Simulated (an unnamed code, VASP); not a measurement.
## IrPtC4N4: VASP beside the unnamed code

```
Ir Pt C N
1.0
     5.88262    0.00000    0.00000
     0.00000    5.88262    0.00000
     0.00000    0.00000    5.88262
Ir Pt C N
1 1 4 4
Direct
  0.50000 0.50000 0.50000
  0.00000 0.00000 0.00000
  0.18814 0.18814 0.18814
  0.18814 0.81186 0.81186
  0.81186 0.18814 0.81186
  0.81186 0.81186 0.18814
  0.30297 0.30297 0.30297
  0.30297 0.69703 0.69703
  0.69703 0.30297 0.69703
  0.69703 0.69703 0.30297
```

Alike in both runs: task single point; functional PBE; k mesh 4 × 4 × 4; occupations gaussian, width 0.1 eV; collinear spin.

```csv
,VASP,unnamed code
version,VASP 6.6.1,unnamed code
potentials or method,"VASP PAW PBE potentials, release 64 (Ir_sv_GW, Pt_sv_GW, C, N)","scalar-relativistic, plane waves, PAW"
plane-wave cutoff (eV),700,420
valence electrons in the cell,71,71
```

The unnamed code gave:

* gap on the k mesh at the Fermi level (eV): none
* pressure (GPa): 2.8
* rms of the force components (eV/Å): 1.108
* net moment per atom (μB): 0.12
* size of the moment on the site where the two differ most (μB): 0.72

Question: What did VASP give for the same quantities?

Answer: gap on the k mesh at the Fermi level (eV): none; pressure (GPa): 2.9; rms of the force components (eV/Å): 1.256; net moment per atom (μB): 0.12; size of the moment on the site where the two differ most (μB): 1.02.

Site moments also hang on the region over which each program counts them. Atom by atom the forces differ by 0.167 eV/Å (rms over components). A gap of «none» marks a metal or a gap that the smearing closes. The functional is the same, so the differences come from potentials, cutoffs and numerics.

Neither program's run includes spin-orbit coupling. Noted on VASP's run: the standard files for N, O and F lose accuracy on very short bonds.

Time and hardware:

- unnamed code: 35 s of wall time on 1 thread of an Arm Neoverse V1, started by `dft run input.yaml --threads 1 --pin off --max-ram 2560MiB --backend cpu --events-out ev --progress --plain --runs-dir out`.

Each time is that of a single run on a host shared with other jobs, which can slow it. A time includes anything else that the run computed. The unnamed code was a development build.
